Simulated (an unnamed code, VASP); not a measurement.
Two plane-wave programs on SrO

INCAR

```
ALGO = Normal
EDIFF = 1E-7
EDIFFG = -0.002
ENCUT = 600
GGA = PE
GGA_COMPAT = F
IBRION = 2
ISIF = 3
ISMEAR = 0
LASPH = T
LCHARG = F
LREAL = F
LWAVE = F
NELM = 120
NELMIN = 4
NSW = 100
PREC = Accurate
SIGMA = 0.02
```

Contents of KPOINTS:

```
k-points
0
Gamma
  9 9 4
```

POSCAR

```
SrO
1.0
    3.5532880900      0.0000000000      0.0000000000
   -1.7766440500      3.0772377500      0.0000000000
    0.0000000000      0.0000000000      6.2173039800
Sr O
2 2
Direct
    0.3333333300      0.6666666700      0.2500000000
    0.6666666700      0.3333333300      0.7500000000
    0.0000000000      0.0000000000      0.0000000000
    0.0000000000      0.0000000000      0.5000000000
```

Input for the unnamed code:

```yaml
crystal:
  lattice:
    - [3.55328809, 0.0, 0.0]
    - [-1.77664405, 3.07723775, 0.0]
    - [0.0, 0.0, 6.21730398]
  atoms:
    - { symbol: Sr, position: [0.33333333, 0.66666667, 0.25] }
    - { symbol: Sr, position: [0.66666667, 0.33333333, 0.75] }
    - { symbol: O, position: [0.0, 0.0, 0.0] }
    - { symbol: O, position: [0.0, 0.0, 0.5] }
basis:
  ecutwfc: 420
kpoints:
  mp_grid: { grid: [9, 9, 4] }
hamiltonian:
  xc: pbe
  pseudopotentials: { kind: paw, paw: { folder: soft_1 } }
scf:
  occupations: { method: gaussian, width: 0.02 }
output:
  forces: true
  stress: true
  eigenvalues: true
  write_density: true
  write_potential: true
  elf: true
  volumetric_format: npy
relax:
  adjacent_minimum: "off"
  f_tol: 0.002
  max_steps: 80
  cell: { stress_tol: 0.02 }
```

Alike in both runs: task relaxation of cell and atoms; functional PBE; k mesh 9 × 9 × 4; occupations gaussian, width 0.02 eV; no spin polarisation.

```csv
,VASP,unnamed code
version,VASP 6.6.1,unnamed code
potentials or method,"VASP PAW PBE potentials, release 64 (Sr_sv, O)","scalar-relativistic, plane waves, PAW"
plane-wave cutoff (eV),600,420
valence electrons in the cell,32,32
```

```csv
,VASP,unnamed code,unnamed code less VASP
"gap on the k mesh at the Fermi level, each at its own relaxed structure (eV)",2.94,2.97,+0.036
relaxed volume (Å³/atom),17.39,17.30,-0.093
relaxed length of the cell vector where the two differ most in proportion (Å),3.584,3.577,-0.0070
```

Cost of the runs:

- unnamed code: 17 s of wall time on 2 threads of an Intel Xeon Platinum 8259CL (Skylake/Cascade Lake), started by `dft run input.yaml --threads 2 --pin off --max-ram 5120MiB --backend cpu --events-out ev --progress --plain --runs-dir out`.

Each run was timed once on a shared host, so it is rough. The unnamed code's time covers its whole relaxation, of 8 steps. The unnamed code was a development build. These times show the scale of the cost.
